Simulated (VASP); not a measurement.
# Ba7Ti7AlO24 (a cell with a defect) in VASP: further runs

Ba7Ti7AlO24 (a cell with a defect) is run at these levels: PBEsol, r2SCAN; tasks: single point.

All numbers are computed with VASP 6.6.1; they aren't measurements. Logs are shortened: lines on timing, memory, paths and dates and some standing lists are left out, and cuts for length are marked.

**1. The cell of the first run**

The cell holds a defect, 39 atoms: a = 7.940 Å, b = 7.940 Å, c = 7.940 Å, α = 90.00°, β = 90.00°, γ = 90.00°.

**2. Single point, PBEsol**

Input file INCAR:

```
SYSTEM = Ba7Ti7AlO24
PREC = Accurate ; ENCUT = 520
EDIFF = 1E-6 ; ISMEAR = -1
SIGMA = 0.05 ; LREAL = Auto
LASPH = .True. ; NELM = 120
ALGO = Normal ; ISIF = 2
LWAVE = .False. ; LCHARG = .False.
GGA = PS ; NELECT = 302.0
ISYM = 0 ; NBANDS = 176
GGA_COMPAT = .False.
```

Input file KPOINTS:

```
Automatic mesh
0
Gamma
  1 1 1
  0.25 0.25 0.25
```

Input file POSCAR:

```
Ba7Ti7AlO24
1.0
    7.9404200000      0.0000000000      0.0000000000
    0.0000000000      7.9404200000      0.0000000000
    0.0000000000      0.0000000000      7.9404200000
Ba Al Ti O
7 1 7 24
Direct
    0.0008670000      0.0016480000      0.5014680000
    0.0008420000      0.5020380000      0.0010700000
    0.0033760000      0.4998470000      0.4992680000
    0.5012410000      0.0016330000      0.0010780000
    0.4990480000      0.0041620000      0.4992730000
    0.4990120000      0.4998250000      0.0036180000
    0.4967090000      0.4975050000      0.4969190000
    0.2466460000      0.2474240000      0.2468790000
    0.2376610000      0.2384370000      0.7663180000
    0.2376590000      0.7668540000      0.2378850000
    0.2572840000      0.7456730000      0.7451130000
    0.7660810000      0.2384420000      0.2378950000
    0.7448850000      0.2580870000      0.7451140000
    0.7448990000      0.7456850000      0.2575030000
    0.7630590000      0.7638520000      0.7632810000
    0.2518940000      0.2526930000      0.0005170000
    0.2478730000      0.2486740000      0.4949450000
    0.2536380000      0.7488750000      0.0025950000
    0.2497790000      0.7523640000      0.5033990000
    0.7480730000      0.2544170000      0.0026070000
    0.7515690000      0.2505890000      0.5034010000
    0.7452870000      0.7460940000      0.9971660000
    0.7494790000      0.7502620000      0.4956460000
    0.0002810000      0.2526900000      0.2521340000
    0.0023610000      0.2544300000      0.7483240000
    0.0023530000      0.7488830000      0.2538750000
    0.9969290000      0.7460930000      0.7455340000
    0.4946950000      0.2486780000      0.2481020000
    0.5031540000      0.2505820000      0.7518060000
    0.5031600000      0.7523630000      0.2500300000
    0.4954050000      0.7502700000      0.7497050000
    0.2518970000      0.0010630000      0.2521460000
    0.2536370000      0.0031600000      0.7483140000
    0.2478560000      0.4955150000      0.2481090000
    0.2497730000      0.5039560000      0.7518100000
    0.7480780000      0.0031570000      0.2538910000
    0.7452860000      0.9977260000      0.7455280000
    0.7515640000      0.5039670000      0.2500150000
    0.7494700000      0.4962080000      0.7497230000
```

Potentials or basis: VASP PAW PBE potentials, release 64 (Ba_sv, Al, Ti_sv, O).

The run is started by

```console
> cat potpaw_PBE.64/Ba_sv/POTCAR potpaw_PBE.64/Al/POTCAR potpaw_PBE.64/Ti_sv/POTCAR potpaw_PBE.64/O/POTCAR > POTCAR
> mpirun -np 1 vasp_std > vasp.out
```

OUTCAR:

```text
SYSTEM = Ba7Ti7AlO24
   PREC = Accurate
   ENCUT = 520
   EDIFF = 1E-6
   ISMEAR = -1
   LREAL = Auto
   LASPH = .True.
   NELM = 120
   ISIF = 2
   GGA = PS
   NELECT = 302.0
   ISYM = 0

 ion  position               nearest neighbor table
   1  0.001  0.002  0.501-  17 2.77  19 2.80  21 2.80  33 2.81  25 2.81  27 2.81  37 2.81  32 2.81
                            24 2.81  26 2.81  36 2.81  23 2.82  12 3.38  10 3.38  15 3.38   9 3.39
   2  0.001  0.502  0.001-  34 2.77  35 2.80  38 2.80  18 2.81  26 2.81  27 2.81  22 2.81  25 2.81
                            16 2.81  24 2.81  20 2.81  39 2.82   9 3.38  12 3.38  15 3.38  10 3.39
   3  0.003  0.500  0.499-  27 2.77  24 2.78  26 2.78  25 2.78  34 2.78  17 2.78  19 2.80  35 2.80
                            38 2.81  21 2.81  23 2.83  39 2.83  11 3.42  14 3.42  13 3.42   8 3.43
   4  0.501  0.002  0.001-  28 2.77  29 2.80  30 2.80  20 2.81  36 2.81  22 2.81  37 2.81  18 2.81
                            33 2.81  16 2.81  32 2.81  31 2.82   9 3.38  10 3.38  15 3.38  12 3.39
   5  0.499  0.004  0.499-  37 2.77  32 2.78  36 2.78  33 2.78  17 2.78  28 2.78  21 2.80  29 2.80
                            30 2.81  19 2.81  31 2.83  23 2.83  13 3.42  11 3.42  14 3.42   8 3.43
   6  0.499  0.500  0.004-  22 2.77  16 2.78  18 2.78  20 2.78  28 2.78  34 2.78  38 2.80  30 2.80
                            35 2.81  29 2.81  39 2.83  31 2.83  14 3.42  11 3.42  13 3.42   8 3.43
   7  0.497  0.498  0.497-  28 2.79  34 2.79  17 2.79  30 2.82  38 2.82  21 2.82  19 2.82  29 2.82
                            35 2.82  23 2.84  31 2.84  39 2.84  14 3.37  11 3.37  13 3.37   8 3.44
   8  0.247  0.247  0.247-  32 1.96  16 1.96  24 1.96  28 1.97  17 1.97  34 1.97   1 3.42   4 3.42
                             2 3.42   6 3.43   5 3.43   3 3.43   7 3.44
   9  0.238  0.238  0.766-  16 1.87  33 1.88  25 1.88  29 2.11  35 2.11  17 2.16   4 3.38   2 3.38
[... 23 lines left out ...]
  26  0.002  0.749  0.254-  10 1.88  14 2.04   3 2.78   2 2.81   1 2.81
  27  0.997  0.746  0.746-  15 1.87  11 2.07   3 2.77   2 2.81   1 2.81
  28  0.495  0.249  0.248-   8 1.97  12 2.16   4 2.77   6 2.78   5 2.78   7 2.79
  29  0.503  0.251  0.752-  13 1.92   9 2.11   4 2.80   5 2.80   6 2.81   7 2.82
  30  0.503  0.752  0.250-  14 1.92  10 2.11   4 2.80   6 2.80   5 2.81   7 2.82
  31  0.495  0.750  0.750-  11 1.89  15 2.13   4 2.82   5 2.83   6 2.83   7 2.84
  32  0.252  0.001  0.252-  10 1.87   8 1.96   5 2.78   1 2.81   4 2.81
  33  0.254  0.003  0.748-   9 1.88  11 2.04   5 2.78   1 2.81   4 2.81
  34  0.248  0.496  0.248-   8 1.97  10 2.16   2 2.77   3 2.78   6 2.78   7 2.79
  35  0.250  0.504  0.752-  11 1.92   9 2.11   2 2.80   3 2.80   6 2.81   7 2.82
  36  0.748  0.003  0.254-  12 1.88  14 2.04   5 2.78   4 2.81   1 2.81
  37  0.745  0.998  0.746-  15 1.87  13 2.07   5 2.77   4 2.81   1 2.81
  38  0.752  0.504  0.250-  14 1.92  12 2.11   2 2.80   6 2.80   3 2.81   7 2.82
  39  0.749  0.496  0.750-  13 1.89  15 2.13   2 2.82   6 2.83   3 2.83   7 2.84

IMPORTANT INFORMATION: All symmetrisations will be switched off!
NOSYMM: (Re-)initialisation of all symmetry stuff for point group C_1.

----------------------------------------------------------------------------------------

                                     Primitive cell

  volume of cell :     500.6456

  direct lattice vectors                    reciprocal lattice vectors
     7.940420000  0.000000000  0.000000000     0.125937923  0.000000000  0.000000000
     0.000000000  7.940420000  0.000000000     0.000000000  0.125937923  0.000000000
     0.000000000  0.000000000  7.940420000     0.000000000  0.000000000  0.125937923

  length of vectors
     7.940420000  7.940420000  7.940420000     0.125937923  0.125937923  0.125937923

  position of ions in fractional coordinates (direct lattice)
     0.000867000  0.001648000  0.501468000
     0.000842000  0.502038000  0.001070000
     0.003376000  0.499847000  0.499268000
     0.501241000  0.001633000  0.001078000
     0.499048000  0.004162000  0.499273000
     0.499012000  0.499825000  0.003618000
[... 31 lines left out ...]
     0.751564000  0.503967000  0.250015000
     0.749470000  0.496208000  0.749723000

  ion indices of the primitive-cell ions
   primitive index   ion index
                 1           1
                 2           2
                 3           3
                 4           4
                 5           5
                 6           6
[... 31 lines left out ...]
                38          38
                39          39

----------------------------------------------------------------------------------------

 KPOINTS: Automatic mesh

Automatic generation of k-mesh.
 Grid dimensions read from file:
 generate k-points for:    1    1    1

 Generating k-lattice:

  Cartesian coordinates                     Fractional coordinates (reciprocal lattice)
     0.125937923  0.000000000  0.000000000     1.000000000  0.000000000  0.000000000
     0.000000000  0.125937923  0.000000000     0.000000000  1.000000000  0.000000000
     0.000000000  0.000000000  0.125937923     0.000000000  0.000000000  1.000000000

  Length of vectors
     0.125937923  0.125937923  0.125937923

  Shift w.r.t. Gamma in fractional coordinates (k-lattice)
     0.250000000  0.250000000  0.250000000

 Subroutine IBZKPT returns following result:
 ===========================================

 Found      4 irreducible k-points:

 Following reciprocal coordinates:
            Coordinates               Weight
  0.250000  0.250000  0.250000      2.000000
 -0.250000  0.250000  0.250000      2.000000
 -0.250000 -0.250000  0.250000      2.000000
  0.250000 -0.250000  0.250000      2.000000
   k-points           NKPTS =      4   k-points in BZ     NKDIM =      4   number of bands    NBANDS=    176
   number of dos      NEDOS =    301   number of ions     NIONS =     39
   total plane-waves  NPLWV = 216000
   dimension x,y,z NGX =    60 NGY =   60 NGZ =   60
   dimension x,y,z NGXF=   120 NGYF=  120 NGZF=  120
   ions per type =               7   1   7  24
   NGX,Y,Z   is equivalent  to a cutoff of  12.56, 12.56, 12.56 a.u.
   NGXF,Y,Z  is equivalent  to a cutoff of  25.12, 25.12, 25.12 a.u.
 SYSTEM =  Ba7Ti7AlO24
   PREC   = accura    normal or accurate (medium, high low for compatibility)
   ISTART =      0    job   : 0-new  1-cont  2-samecut
   ICHARG =      2    charge: 1-file 2-atom 10-const
   ISPIN  =      1    spin polarized calculation?
   LNONCOLLINEAR =      F non collinear calculations
   LSORBIT =      F    spin-orbit coupling
   LASPH  =      T    aspherical Exc in radial PAW
   ENCUT  =  520.0 eV  38.22 Ry    6.18 a.u.  14.76 14.76 14.76*2*pi/ulx,y,z
   NELM   =    120;   NELMIN=  2; NELMDL= -5     # of ELM steps
   EDIFF  = 0.1E-05   stopping-criterion for ELM
   LREAL  =      T    real-space projection
   EDIFFG = 0.1E-04   stopping-criterion for IOM
   NSW    =      0    number of steps for IOM
   IBRION =     -1    ionic relax: 0-MD 1-quasi-New 2-CG
   NFREE  =      0    steps in history (QN), initial steepest desc. (CG)
   ISIF   =      2    stress and relaxation
   ISYM   =      0    0-nonsym 1-usesym 2-fastsym
   POTIM  = 0.5000    time-step for ionic-motion
   TEBEG  =    0.0;   TEEND  =   0.0 temperature during run
   PSTRESS=    0.0 pullay stress
   NELECT =     302.0000    total number of electrons
   NUPDOWN=      -1.0000    fix difference up-down
   EMIN   =  10.00;   EMAX   =-10.00  energy-range for DOS
   EFERMI =   0.00;   METHOD = LEGACY
   ISMEAR =    -1;   SIGMA  =   0.05  broadening in eV -4-tet -1-fermi 0-gaus
   EFERMI_NEDOS =   21; number of points for ismear=-14 and -15
   IALGO  =     38    algorithm
   IMIX   =      4    mixing-type and parameters
     AMIX     =   0.40;   BMIX     =  1.00
     AMIX_MAG =   1.60;   BMIX_MAG =  1.00
  volume/ion in A,a.u.               =      12.84        86.63
  Fermi-wavevector in a.u.,A,eV,Ry     =   1.383249  2.613961 26.033082  1.913378
  Thomas-Fermi vector in A             =   2.507864
   LORBIT       =      0    0 simple, 1 ext, 2 COOP (PROOUT), +10 PAW based schemes
   GGA     = PS    functional components
   LHFCALC =     F    Hartree Fock is set to
   AEXX    =    0.0000 exact exchange contribution
   IVDW    =     0    specifies the selected vdW correction
   LEPSILON=     F    determine dielectric tensor
   LRPA    =     F    only Hartree local field effects (RPA)
 non-spin polarized calculation
  energy-cutoff  :      520.00
  volume of cell :      500.65
 maximum number of plane-waves:     13475
   NGX = 29   NGY = 29   NGZ = 29

 number of electron     302.0000037 magnetization

 Free energy of the ion-electron system (eV)
  ---------------------------------------------------
  ext. energy  EPLUGINS =         0.00000000
  ---------------------------------------------------
  free energy    TOTEN  =      -314.53766575 eV

  energy without entropy =     -314.32793569  energy(sigma->0) =     -314.43280072

 E-fermi :   3.1694     XC(G=0): -11.2664

 val. band max:        3.1632855027   @ k =  -0.2500  -0.2500   0.2500
 cond. band min:       5.9010885924   @ k =   0.2500  -0.2500   0.2500
 fundamental gap:      2.7378030898
 Fermi energy:         3.1693889561

 k-point     1 :       0.2500    0.2500    0.2500
  band No.  band energies     occupation
      1     -52.8642      2.00000
      2     -52.8641      2.00000
      3     -52.8640      2.00000
      4     -52.7903      2.00000
      5     -52.7901      2.00000
      6     -52.7899      2.00000
[... 155 lines left out ...]
    162       6.9979      0.00000
    163       6.9980      0.00000

 k-point     2 :      -0.2500    0.2500    0.2500
  band No.  band energies     occupation
      1     -52.8642      2.00000
      2     -52.8641      2.00000
      3     -52.8640      2.00000
      4     -52.7903      2.00000
      5     -52.7901      2.00000
      6     -52.7899      2.00000
[... 155 lines left out ...]
    162       6.9848      0.00000
    163       6.9994      0.00000

 k-point     3 :      -0.2500   -0.2500    0.2500
  band No.  band energies     occupation
      1     -52.8642      2.00000
      2     -52.8641      2.00000
      3     -52.8640      2.00000
      4     -52.7903      2.00000
      5     -52.7901      2.00000
      6     -52.7899      2.00000
[... 155 lines left out ...]
    162       6.9849      0.00000
    163       6.9994      0.00000

 k-point     4 :       0.2500   -0.2500    0.2500
  band No.  band energies     occupation
      1     -52.8642      2.00000
      2     -52.8641      2.00000
      3     -52.8640      2.00000
      4     -52.7903      2.00000
      5     -52.7901      2.00000
      6     -52.7899      2.00000
[... 155 lines left out ...]
    162       6.9849      0.00000
    163       6.9994      0.00000
 [bands above 163 left out]

------------------------ aborting loop because EDIFF is reached ----------------------------------------

  FORCE on cell =-STRESS in cart. coord.  units (eV):
  Direction    XX          YY          ZZ          XY          YZ          ZX
  --------------------------------------------------------------------------------------
  -------------------------------------------------------------------------------------
  Total        9.7984488      9.7784766      9.7931520      0.4697150      0.4780210      0.4806864
  in kB       31.3572153     31.2932997     31.3402641      1.5031923      1.5297733      1.5383034
  external PRESSURE =      31.3302597 kB  Pullay stress =       0.0000000 kB

 VOLUME and BASIS-vectors are now :
 -----------------------------------------------------------------------------
  energy-cutoff  :      520.00
  volume of cell :      500.65
      direct lattice vectors                 reciprocal lattice vectors
     7.940420000  0.000000000  0.000000000     0.125937923  0.000000000  0.000000000
     0.000000000  7.940420000  0.000000000     0.000000000  0.125937923  0.000000000
     0.000000000  0.000000000  7.940420000     0.000000000  0.000000000  0.125937923

 POSITION                                       TOTAL-FORCE (eV/Angst)
 -----------------------------------------------------------------------------------
      0.00688      0.01309      3.98187        -0.002372     -0.002090      0.024507
      0.00669      3.98639      0.00850        -0.001156      0.022729     -0.000117
      0.02681      3.96900      3.96440        -0.008224     -0.015902     -0.014484
      3.98006      0.01297      0.00856         0.023986     -0.001552     -0.000762
      3.96265      0.03305      3.96444        -0.014967     -0.007481     -0.014724
      3.96236      3.96882      0.02873        -0.012963     -0.014529     -0.008074
[... 31 lines left out ...]
      5.96773      4.00171      1.98522         0.002117     -0.020221      0.014233
      5.95111      3.94010      5.95312        -0.002861      0.074702     -0.002393
 -----------------------------------------------------------------------------------
    total drift:                               -0.012332      0.004172     -0.015863

  FREE ENERGIE OF THE ION-ELECTRON SYSTEM (eV)
  ---------------------------------------------------
  free  energy   TOTEN  =      -314.5376657542 eV

  energy  without entropy=     -314.3279356935  energy(sigma->0) =     -314.43280072
```

Run time: 19 min. Hardware: 1 thread of Oxide Virtual Turin-like, shared host; peak memory 0.61 GiB.

Results:

```yaml
Free_energy: -314.5377 eV
Largest_force: 0.173 eV/Å
```

Forces in eV/Å, atoms in the order of the input:
```
Ba  -0.002 -0.002  0.025
Ba  -0.001  0.023  0.000
Ba  -0.008 -0.016 -0.014
Ba   0.024 -0.002 -0.001
Ba  -0.015 -0.007 -0.015
Ba  -0.013 -0.015 -0.008
Ba  -0.031 -0.031 -0.029
Al   0.067  0.066  0.067
Ti  -0.011 -0.013 -0.167
Ti  -0.016 -0.163 -0.020
Ti  -0.132  0.073  0.077
Ti  -0.167 -0.014 -0.011
Ti   0.077 -0.134  0.077
Ti   0.078  0.077 -0.131
Ti   0.033  0.033  0.033
O   -0.044 -0.045  0.123
O    0.030  0.027 -0.002
O   -0.019  0.007 -0.053
O    0.014 -0.002 -0.021
O    0.006 -0.017 -0.052
O    0.001  0.015 -0.022
O    0.042  0.039  0.027
O   -0.005  0.000  0.069
O    0.123 -0.046 -0.046
O   -0.054 -0.017  0.006
O   -0.053  0.007 -0.019
O    0.026  0.041  0.041
O   -0.001  0.028  0.029
O   -0.020  0.015  0.001
O   -0.021 -0.002  0.014
O    0.066 -0.001 -0.002
O   -0.045  0.126 -0.045
O   -0.018 -0.053  0.006
O    0.030 -0.003  0.029
O    0.013 -0.020  0.002
O    0.007 -0.053 -0.019
O    0.041  0.025  0.041
O    0.002 -0.020  0.014
O   -0.003  0.075 -0.002
```

Levels at points of the mesh, in eV from the Fermi level:
| k point | band 150 | band 151 | band 152 | band 153 | band 154 | band 155 |
| --- | --- | --- | --- | --- | --- | --- |
| (0.25, 0.25, 0.25) | -0.02 | -0.02 | -0.02 | 2.76 | 2.76 | 2.76 |

Caveat: the k points lie up to 0.40 Å⁻¹ apart; the cell carries a net charge on a neutralising background, which shifts energy and pressure; the cell is charged against a uniform background, so pressure and absolute levels hang on convention; the PAW data sets were made with another functional, which shifts forces and pressure a little; spin-orbit coupling is left out, which moves the levels of the heavy elements; semilocal functionals often make such compounds metallic where correlation or magnetic order opens a gap, which also shifts bond lengths.

**3. Single point, r2SCAN**

POSCAR is that of step 2.

Input file INCAR.step1:

```
ALGO = Normal
EDIFF = 1E-5
ENCUT = 580
GGA = PE
GGA_COMPAT = False
ISMEAR = -1
ISYM = 0
LASPH = True
LCHARG = False
LREAL = Auto
LWAVE = True
NBANDS = 176
NELECT = 302.0
NELM = 120
PREC = Accurate
SIGMA = 0.05
```

Input file INCAR.step2:

```
ALGO = Normal
EDIFF = 1E-6
ENCUT = 580
GGA_COMPAT = False
ISIF = 2
ISMEAR = -1
ISTART = 1
ISYM = 0
LASPH = True
LCHARG = False
LMIXTAU = True
LREAL = Auto
LWAVE = False
METAGGA = R2SCAN
NBANDS = 176
NELECT = 302.0
NELM = 120
PREC = Accurate
SIGMA = 0.05
```

KPOINTS is that of step 2.

Potentials or basis: VASP PAW PBE potentials, release 64 (Ba_sv, Al, Ti_sv, O).

The run is started by

```console
> cat potpaw_PBE.64/Ba_sv/POTCAR potpaw_PBE.64/Al/POTCAR potpaw_PBE.64/Ti_sv/POTCAR potpaw_PBE.64/O/POTCAR > POTCAR
> cp INCAR.step1 INCAR
> mpirun -np 1 vasp_std > vasp.out
> cp INCAR.step2 INCAR
> mpirun -np 1 vasp_std > vasp.out
```

Run time: 71 min. Hardware: 1 thread of Oxide Virtual Turin-like, shared host; peak memory 0.79 GiB.

The run converged. Its results:

- Free energy: -545.3003 eV
- Largest force: 0.319 eV/Å

Forces in eV/Å, atoms in the order of the input:
```
Ba  -0.008 -0.010  0.019
Ba  -0.005  0.016 -0.007
Ba  -0.028 -0.016 -0.018
Ba   0.020 -0.008 -0.006
Ba  -0.017 -0.029 -0.018
Ba  -0.015 -0.015 -0.028
Ba  -0.017 -0.019 -0.016
Al   0.029  0.038  0.032
Ti  -0.011 -0.010 -0.170
Ti  -0.009 -0.167 -0.009
Ti  -0.224  0.159  0.158
Ti  -0.171 -0.010 -0.012
Ti   0.157 -0.228  0.158
Ti   0.157  0.158 -0.225
Ti   0.018  0.019  0.019
O   -0.066 -0.066  0.305
O    0.036  0.036 -0.137
O   -0.037  0.022 -0.072
O    0.022 -0.008 -0.049
O    0.022 -0.037 -0.073
O   -0.008  0.021 -0.049
O    0.062  0.062  0.065
O   -0.005 -0.006  0.086
O    0.303 -0.066 -0.066
O   -0.075 -0.037  0.022
O   -0.074  0.022 -0.037
O    0.065  0.061  0.061
O   -0.137  0.036  0.036
O   -0.047  0.022 -0.008
O   -0.048 -0.007  0.021
O    0.086 -0.007 -0.005
O   -0.065  0.304 -0.066
O   -0.037 -0.071  0.021
O    0.036 -0.135  0.036
O    0.022 -0.050 -0.008
O    0.022 -0.070 -0.038
O    0.061  0.067  0.061
O   -0.007 -0.052  0.021
O   -0.005  0.083 -0.006
```

Levels at points of the mesh, in eV from the Fermi level:
```
           k point  band 149  band 150  band 151  band 152  band 153  band 154  band 155  band 156
(0.25, 0.25, 0.25)     -0.17     -0.02     -0.02     -0.02      3.18      3.18      3.18      3.40
```

Caveat: the k points lie up to 0.40 Å⁻¹ apart; the cell carries a net charge on a neutralising background, which shifts energy and pressure; the cell is charged against a uniform background, so pressure and absolute levels hang on convention; the PAW data sets were made with another functional, which shifts forces and pressure a little; spin-orbit coupling is left out, which moves the levels of the heavy elements; semilocal functionals often make such compounds metallic where correlation or magnetic order opens a gap, which also shifts bond lengths.
